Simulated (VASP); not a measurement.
# TmH3 (Pm-3m) in VASP: further runs, part 2 of 2

VASP 6.6.1.

## 4. Relaxation of cell and atoms, PBE

This run uses another cell than the first one, of 12.28 Å³/atom.

File INCAR:

```
SYSTEM = TmH3
PREC = Accurate
ENCUT = 500
EDIFF = 1E-7
ISMEAR = 0
SIGMA = 0.1
LREAL = .FALSE.
LASPH = .TRUE.
NELM = 200
ALGO = Normal
ISIF = 3
LWAVE = .FALSE.
LCHARG = .FALSE.
GGA = PE
IBRION = 2
NSW = 90
EDIFFG = -0.04
GGA_COMPAT = .FALSE.
NELMIN = 4
LMAXMIX = 6
```

File KPOINTS:

```
regular mesh
0
G
  6 6 6
  0 0 0
```

File POSCAR:

```
TmH3
1.0
    3.6620516000      0.0000000000      0.0000000000
    0.0000000000      3.6620516000      0.0000000000
    0.0000000000      0.0000000000      3.6620516000
Tm H
1 3
Direct
    0.0000000000      0.0000000000      0.0000000000
    0.5000000000      0.5000000000      0.0000000000
    0.5000000000      0.0000000000      0.5000000000
    0.0000000000      0.5000000000      0.5000000000
```

Potentials or basis: VASP PAW PBE potentials, release 64 (Tm_3, H), 4f in core.

Launch:

```sh
$ cat potpaw_PBE.64/Tm_3/POTCAR potpaw_PBE.64/H/POTCAR > POTCAR
$ mpirun -np 1 vasp_std > vasp.out
```

OUTCAR:

```text
SYSTEM = TmH3
   PREC = Accurate
   ENCUT = 500
   EDIFF = 1E-7
   ISMEAR = 0
   LREAL = .FALSE.
   LASPH = .TRUE.
   NELM = 200
   ISIF = 3
   GGA = PE
   IBRION = 2
   NSW = 90
   EDIFFG = -0.04
   NELMIN = 4

 ion  position               nearest neighbor table
   1  0.000  0.000  0.000-
   2  0.500  0.500  0.000-
   3  0.500  0.000  0.500-
   4  0.000  0.500  0.500-

  LATTYP: Found a simple cubic cell.
 ALAT       =     3.6620516000

  Lattice vectors:

 A1 = (   3.6620516000,   0.0000000000,   0.0000000000)
 A2 = (   0.0000000000,   3.6620516000,   0.0000000000)
 A3 = (   0.0000000000,   0.0000000000,   3.6620516000)

Analysis of symmetry for initial positions (statically):
=====================================================================
[... 219 lines left out ...]

 k-point     1 :       0.0000    0.0000    0.0000
  band No.  band energies     occupation
      1     -23.4876      2.00000
      2     -23.4876      2.00000
      3     -23.4876      2.00000
      4      -6.3194      2.00000
      5      -0.3989      2.00000
      6      -0.3989      2.00000
      7       7.2754      0.00000
      8       7.2754      0.00000
      9       7.2754      0.00000
     10       7.7874      0.00000
[... 320 lines left out ...]
--------------------------------------- Ionic step        4  -------------------------------------------

 number of electron      11.9999998 magnetization

 Free energy of the ion-electron system (eV)
  ---------------------------------------------------
  ext. energy  EPLUGINS =         0.00000000
  ---------------------------------------------------
  free energy    TOTEN  =       -16.21905564 eV

  energy without entropy =      -16.21905564  energy(sigma->0) =      -16.21905564

 E-fermi :   2.8540     XC(G=0): -10.5664

 val. band max:        2.4828631168   @ k =   0.5000   0.5000   0.0000
 cond. band min:       3.2252689705   @ k =   0.5000   0.0000   0.0000
 fundamental gap:      0.7424058538
 Fermi energy:         2.8540276348

 k-point     1 :       0.0000    0.0000    0.0000
  band No.  band energies     occupation
      1     -22.0828      2.00000
      2     -22.0828      2.00000
      3     -22.0828      2.00000
      4      -6.3461      2.00000
      5       0.0412      2.00000
      6       0.0412      2.00000
      7       9.0379      0.00000
      8       9.0379      0.00000
      9       9.0379      0.00000
     10       9.6441      0.00000
[... 276 lines left out ...]
  FREE ENERGIE OF THE ION-ELECTRON SYSTEM (eV)
  ---------------------------------------------------
  free  energy   TOTEN  =       -16.2190556406 eV

  energy  without entropy=      -16.2190556389  energy(sigma->0) =      -16.21905564

 reached required accuracy - stopping structural energy minimisation
```

CONTCAR:

```text
TmH3
   1.00000000000000
     3.2450704701421649    0.0000000000000000   -0.0000000000000000
    -0.0000000000000000    3.2450704701421649   -0.0000000000000000
     0.0000000000000000   -0.0000000000000000    3.2450704701421649
  Tm              H
     1     3
Direct
     0.0000000000000000    0.0000000000000000    0.0000000000000000
     0.5000000000000000    0.5000000000000000    0.0000000000000000
     0.5000000000000000    0.0000000000000000    0.5000000000000000
     0.0000000000000000    0.5000000000000000    0.5000000000000000

  0.00000000E+00  0.00000000E+00  0.00000000E+00
  0.00000000E+00  0.00000000E+00  0.00000000E+00
  0.00000000E+00  0.00000000E+00  0.00000000E+00
  0.00000000E+00  0.00000000E+00  0.00000000E+00
```

Run time: 73 s. Hardware: 1 thread of Intel Xeon 8259CL, shared host; peak memory 0.17 GiB.

Results:

- Free energy: -16.2191 eV
- Relaxed volume: 8.54 Å³/atom
- Relaxed cell: a = 3.245 Å, b = 3.245 Å, c = 3.245 Å, α = 90.00°, β = 90.00°, γ = 90.00°
- Space group after relaxing (to 0.1 Å): Pm-3m (No. 221)
- Energy gained by relaxing: 258.2 meV/atom
- Ionic steps: 4
- Pressure after relaxing: 0.5 GPa
- Band gap on the k mesh: zero (bands 6 and 7 overlap by 0.74 eV)

The path:
```
step  energy change (eV)  largest force (eV/Å)  pressure (GPa)  volume (Å³)
   1              0.0000                0.0000          -17.14        49.11
   2             -0.8012                0.0000          -10.99        40.35
   3             -1.0230                0.0000           -2.77        35.49
   4             -1.0327                0.0000            0.48        34.17
```

Final structure:
```xyz
4
Lattice="3.2451 0.0000 0.0000 0.0000 3.2451 0.0000 0.0000 0.0000 3.2451" Properties=species:S:1:pos:R:3 pbc="T T T"
Tm    0.0000    0.0000    0.0000
H     1.6225    1.6225    0.0000
H     1.6225    0.0000    1.6225
H     0.0000    1.6225    1.6225
```

Caveat: the volume moved by over 15 % at a fixed basis, so the end points are rough; spin-orbit coupling is left out, which moves the levels of the heavy elements; the 4f electrons are frozen in the core, so they carry no moment and show no levels.

## 5. Summary

```csv
task,cell,gap on the mesh (eV),pressure (GPa)
single point,"a = 3.249 Å, 4 atoms",none,0.0
single point,"a = 3.662 Å, 4 atoms",none,-17.1
relaxation of cell and atoms,"relaxed from a = 3.662 Å, 4 atoms",none,0.5
```

Alike in all rows: level PBE; potentials or basis VASP PAW PBE potentials, release 64 (Tm_3, H), 4f in core; no spin polarisation; k mesh 6 × 6 × 6; cutoff (eV) 500; smearing gaussian 0.1 eV.

Caveats: spin-orbit coupling is left out, which moves the levels of the heavy elements; the 4f electrons are frozen in the core, so they carry no moment and show no levels; the cell stands under tension (at least some runs); the volume moved by over 15 % at a fixed basis, so the end points are rough (at least some runs).

Total energies depend on the potentials used, so only differences within one code and one set of settings carry meaning.

The gap in the log of VASP goes by the Fermi energy; the results here count the filled bands.